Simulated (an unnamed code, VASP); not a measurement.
## Yb: VASP beside the unnamed code

Contents of INCAR:

```
SYSTEM = Yb
PREC = Accurate
ENCUT = 520
EDIFF = 1E-6
ISMEAR = 0
SIGMA = 0.15
LREAL = .False.
LASPH = .True.
NELM = 100
ALGO = Fast
ISIF = 2
LWAVE = .False.
LCHARG = .False.
GGA = PE
NBANDS = 18
```

KPOINTS

```
regular mesh
0
Gamma
  14 14 14
  0 0 0
```

Contents of POSCAR:

```
Yb
1.0
   -0.0718242098      2.6117894455      2.6117894455
    2.5399652357      0.0000000000      2.5399652357
    2.6117894455      2.6117894455     -0.0718242098
Yb
1
Direct
    0.0000000000      0.0000000000      0.0000000000
```

Input for the unnamed code:

```yaml
crystal:
  lattice:
    - [-0.0718242098, 2.6117894455, 2.6117894455]
    - [2.5399652357, 0.0, 2.5399652357]
    - [2.6117894455, 2.6117894455, -0.0718242098]
  atoms:
    - { symbol: Yb, position: [0.0, 0.0, 0.0] }
basis:
  ecutwfc: 420
kpoints:
  mp_grid: { grid: [14, 14, 14] }
hamiltonian:
  xc: pbe
scf:
  occupations: { method: gaussian, width: 0.15 }
output:
  forces: true
  stress: true
  eigenvalues: true
```

Change from the starting cell: engineering shear strain xz -0.0550, normal strain along z +0.0000.

Alike in both runs: task single point; functional PBE; k mesh 14 × 14 × 14; occupations gaussian, width 0.15 eV; no spin polarisation.

```csv
,VASP,unnamed code
version,VASP 6.6.1,unnamed code
potentials or method,"VASP PAW PBE potentials, release 64 (Yb)","scalar-relativistic, plane waves, PAW"
plane-wave cutoff (eV),520,420
valence electrons in the cell,24,24
```

|  | VASP | unnamed code | unnamed code less VASP |
| --- | --- | --- | --- |
| gap on the k mesh at the Fermi level (eV) | none | none | - |
| pressure (GPa) | 0.1 | 0.1 | -0.07 |
| traceless stress, the component that is largest in VASP (GPa) | 1.23 | 1.25 | +0.011 |

A gap of «none» marks a metal or a gap that the smearing closes. With one functional, cell and mesh, what is left measures potentials, basis and numerics.

Spin-orbit coupling is off throughout.

Run times:

|  | VASP | unnamed code |
| --- | --- | --- |
| wall time | not given | 7.5 s |
| run on | 1 core | 2 threads |
| processor | Intel Xeon 8259CL | Arm Neoverse V1 |
| launch command | `mpirun -np 1 vasp_std > vasp.out` | `dft run input.yaml --threads 2 --pin off --max-ram 5120MiB --backend cpu --events-out ev --progress --plain --runs-dir out` |

Each time is that of a single run on a host shared with other jobs, which can slow it. A time includes anything else that the run computed. The unnamed code was a development build.
